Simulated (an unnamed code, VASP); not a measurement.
**One calculation of Na, two programs**

```
CELL_PARAMETERS angstrom
4.19658 4.19658 -4.19658
4.19658 -4.19658 4.19658
-4.19658 -4.19658 -4.19658
ATOMIC_POSITIONS crystal
Na 0.00000 0.00000 0.50000
Na 0.50000 0.00000 0.50000
Na 0.00000 0.50000 0.50000
Na 0.50000 0.50000 0.50000
Na 0.00000 0.00000 0.00000
Na 0.50000 0.00000 0.00000
Na 0.00000 0.50000 0.00000
Na 0.50000 0.50000 0.00000
```

Alike in both runs: functional PBE; k mesh 8 × 8 × 8; occupations gaussian, width 0.1 eV; no spin polarisation.

The unnamed code relaxed the structure, and its values are those at the end. VASP's run is a single point on that final structure, the one shown.

|  | VASP | unnamed code |
| --- | --- | --- |
| version | VASP 6.6.1 | unnamed code |
| potentials or method | VASP PAW PBE potentials, release 64 (Na_pv) | scalar-relativistic, plane waves, PAW |
| plane-wave cutoff (eV) | 520 | 420 |
| valence electrons in the cell | 56 | 72 |

|  | VASP | unnamed code | unnamed code less VASP |
| --- | --- | --- | --- |
| gap on the k mesh at the Fermi level (eV) | none | none | - |
| pressure (GPa) | 0.0 | 0.0 | -0.01 |

A gap of «none» marks a metal or a gap that the smearing closes. VASP's potentials hold 56 valence electrons a cell and the unnamed code's 72, so a difference there can come from the potentials and not from the codes.

Cost of the runs:

|  | unnamed code | VASP |
| --- | --- | --- |
| wall time | 15 s | not given |
| run on | 1 thread | 1 core |
| processor | Intel Xeon 6975P-C (Granite Rapids) | Intel Xeon 8259CL |
| launch command | `dft run input.yaml --threads 1 --pin off --max-ram 2560MiB --backend cpu --events-out ev --progress --plain --runs-dir out` | `mpirun -np 1 vasp_std > vasp.out` |

Each time is that of a single run on a host shared with other jobs, which can slow it. The unnamed code's time covers its whole relaxation, of 2 steps. The unnamed code was a development build.
